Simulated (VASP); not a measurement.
# Co (P6_3/mmc) in VASP: notebook, part 2 of 2

VASP 6.6.1.

### Step 4. Single point, LDA, collinear spin, ferromagnetic start

This run uses another cell than the first one, of 10.21 Å³/atom.

INCAR

```
PREC = Accurate
ENCUT = 690
EDIFF = 1E-6
ISMEAR = -1
SIGMA = 0.05
LREAL = F
LASPH = T
NELM = 200
ALGO = Normal
ISIF = 2
LWAVE = F
LCHARG = F
ISPIN = 2
MAGMOM = 2 2
LORBIT = 11
LMAXMIX = 4
NBANDS = 28
GGA_COMPAT = F
```

KPOINTS

```
regular mesh
0
Gamma
  12 12 7
```

POSCAR

```
Co
1.0
    2.4385904036      0.0000000000      0.0000000000
   -1.2192952018      2.1118812389      0.0000000000
    0.0000000000      0.0000000000      3.9667976331
Co
2
Direct
    0.6666666667      0.3333333333      0.7500000000
    0.3333333333      0.6666666667      0.2500000000
```

Potentials or basis: VASP PAW LDA potentials, release 64 (Co_sv).

Run with:

```bash
$ cat potpaw_LDA.64/Co_sv/POTCAR > POTCAR
$ mpirun -np 1 vasp_std > vasp.out
```

OUTCAR:

```text
PREC = Accurate
   ENCUT = 690
   EDIFF = 1E-6
   ISMEAR = -1
   LREAL = F
   LASPH = T
   NELM = 200
   ISIF = 2
   ISPIN = 2
   LORBIT = 11

 ion  position               nearest neighbor table
   1  0.667  0.333  0.750-   2 2.43   2 2.43   2 2.43   2 2.43   2 2.43   2 2.43
   2  0.333  0.667  0.250-   1 2.43   1 2.43   1 2.43   1 2.43   1 2.43   1 2.43

  LATTYP: Found a hexagonal cell.
 ALAT       =     2.4385904036
 C/A-ratio  =     1.6266764715

  Lattice vectors:

 A1 = (   2.4385904036,   0.0000000000,   0.0000000000)
 A2 = (  -1.2192952018,   2.1118812389,   0.0000000000)
 A3 = (   0.0000000000,   0.0000000000,   3.9667976331)

Analysis of symmetry for initial positions (statically):
=====================================================================
 Subroutine PRICEL returns:
 Original cell was already a primitive cell.

 Routine SETGRP: Setting up the symmetry group for a
 hexagonal supercell.

 Subroutine GETGRP returns: Found 24 space group operations
 (whereof 12 operations were pure point group operations)
 out of a pool of 24 trial point group operations.

The static configuration has the point symmetry D_3d.
 The point group associated with its full space group is D_6h.

Analysis of symmetry for dynamics (positions and initial velocities):
=====================================================================
 Subroutine PRICEL returns:
 Original cell was already a primitive cell.

 Routine SETGRP: Setting up the symmetry group for a
 hexagonal supercell.

 Subroutine GETGRP returns: Found 24 space group operations
 (whereof 12 operations were pure point group operations)
 out of a pool of 24 trial point group operations.

The dynamic configuration has the point symmetry D_3d.
 The point group associated with its full space group is D_6h.

Analysis of structural, dynamic, and magnetic symmetry:
=====================================================================
 Subroutine PRICEL returns:
[... 152 lines left out ...]
  ext. energy  EPLUGINS =         0.00000000
  ---------------------------------------------------
  free energy    TOTEN  =       -16.35423488 eV

  energy without entropy =      -16.34063416  energy(sigma->0) =      -16.34743452

 E-fermi :  12.4990     XC(G=0): -14.7078

 val. band max:       12.4890494764   @ k =   0.3333   0.1667   0.4286
 cond. band min:      12.5011281573   @ k =   0.3333   0.0000   0.4286
 fundamental gap:      0.0120786810
 Fermi energy:        12.4990414350

 spin component 1

 k-point     1 :       0.0000    0.0000    0.0000
  band No.  band energies     occupation
      1     -82.3663      1.00000
      2     -82.2899      1.00000
      3     -46.3641      1.00000
      4     -46.0034      1.00000
      5     -46.0034      1.00000
      6     -45.9476      1.00000
[... 733 lines left out ...]
     27      36.5594      0.00000
     28      38.0977      0.00000

 [... further k-points ...]

 spin component 2

 k-point     1 :       0.0000    0.0000    0.0000
  band No.  band energies     occupation
      1     -80.6178      1.00000
      2     -80.5366      1.00000
      3     -44.6793      1.00000
      4     -44.3102      1.00000
      5     -44.3102      1.00000
      6     -44.2482      1.00000
[... 733 lines left out ...]
     27      37.0123      0.00000
     28      38.5302      0.00000

 [... further k-points ...]

------------------------ aborting loop because EDIFF is reached ----------------------------------------

  FORCE on cell =-STRESS in cart. coord.  units (eV):
  Direction    XX          YY          ZZ          XY          YZ          ZX
  --------------------------------------------------------------------------------------
  -------------------------------------------------------------------------------------
  Total       -0.7585021     -0.7585021     -1.1198049     -0.0000000      0.0000000      0.0000000
  in kB      -59.4865769    -59.4865769    -87.8222485     -0.0000000      0.0000000      0.0000000
  external PRESSURE =     -68.9318007 kB  Pullay stress =       0.0000000 kB

 VOLUME and BASIS-vectors are now :
 -----------------------------------------------------------------------------
  energy-cutoff  :      690.00
  volume of cell :       20.43
      direct lattice vectors                 reciprocal lattice vectors
     2.438590404  0.000000000  0.000000000     0.410072966  0.236755737  0.000000000
    -1.219295202  2.111881239  0.000000000     0.000000000  0.473511475  0.000000000
     0.000000000  0.000000000  3.966797633     0.000000000  0.000000000  0.252092517

 POSITION                                       TOTAL-FORCE (eV/Angst)
 -----------------------------------------------------------------------------------
      1.21930      0.70396      2.97510         0.000000      0.000000      0.000000
     -0.00000      1.40792      0.99170        -0.000000      0.000000      0.000000
 -----------------------------------------------------------------------------------
    total drift:                                0.000000     -0.000000      0.000000

  FREE ENERGIE OF THE ION-ELECTRON SYSTEM (eV)
  ---------------------------------------------------
  free  energy   TOTEN  =       -16.3542348840 eV

  energy  without entropy=      -16.3406341583  energy(sigma->0) =      -16.34743452

 total charge

# of ion       s       p       d       tot
------------------------------------------
    1        2.260   6.133   6.726  15.119
    2        2.260   6.133   6.726  15.119
--------------------------------------------------
tot          4.519  12.266  13.452  30.237

 magnetization (x)

# of ion       s       p       d       tot
------------------------------------------
    1       -0.005  -0.011   1.538   1.522
    2       -0.005  -0.011   1.538   1.522
--------------------------------------------------
tot         -0.010  -0.021   3.076   3.045
```

Wall time 2.7 min (1 thread of Intel Xeon Platinum 8375C at 2.90GHz (Ice Lake), shared host); peak memory 0.2 GiB.

Results:

```yaml
Free_energy: -16.3542 eV
Pressure: -6.9 GPa
Net_moment: 2.98 μB per cell
Site_moments: Co +1.52 μB
Valence_electrons_inside_the_program's_atomic_spheres: Co 15.12
```

Levels at points of the mesh, in eV from the Fermi level:
Spin up:
```
           k point  band 16  band 17  band 18  band 19  band 20  band 21
(0.00, 0.00, 0.00)    -1.74    -1.74    -0.52    -0.52    -0.22     6.90
(0.50, 0.00, 0.00)    -0.36    -0.28    -0.20     1.61     3.73    10.12
```
Spin down:
```
           k point  band 13  band 14  band 15  band 16  band 17  band 18
(0.00, 0.00, 0.00)    -1.14    -0.75    -0.75    -0.25    -0.25    -0.06
(0.50, 0.00, 0.00)    -1.28    -1.20    -0.76     1.22     1.34     1.40
```

Caveat: the cell stands under tension.

### Step 5. Overview

```tsv
level	potentials or basis	cell	k mesh	gap on the mesh (eV)	pressure (GPa)	moment (μB)
BLYP+D4	VASP PAW PBE potentials, release 64 (Co_sv)	a = 2.486, b = 2.486, c = 4.004 Å, angles 90.0, 90.0, 120.0°, 2 atoms	12 × 12 × 7	none	-1.0	3.15
PBE	VASP PAW PBE potentials, release 64 (Co_sv)	a = 2.373, b = 2.373, c = 4.021 Å, angles 90.0, 90.0, 120.0°, 2 atoms	11 × 11 × 6	none	26.4	3.10
LDA	VASP PAW LDA potentials, release 64 (Co_sv)	a = 2.439, b = 2.439, c = 3.967 Å, angles 90.0, 90.0, 120.0°, 2 atoms	12 × 12 × 7	none	-6.9	2.98
```

Alike in all rows: task single point; spin collinear, ferromagnetic start; cutoff (eV) 690; smearing fermi-dirac 0.05 eV.

Caveats: the PAW data sets were made with another functional, which shifts forces and pressure a little (at least some runs); the stress differs along the axes, from 12 to 34 GPa (at least some runs); the cell stands under tension (at least some runs).

Total energies depend on the potentials used, so only differences within one code and one set of settings carry meaning.

The gap in the log of VASP goes by the Fermi energy; the results here count the filled bands.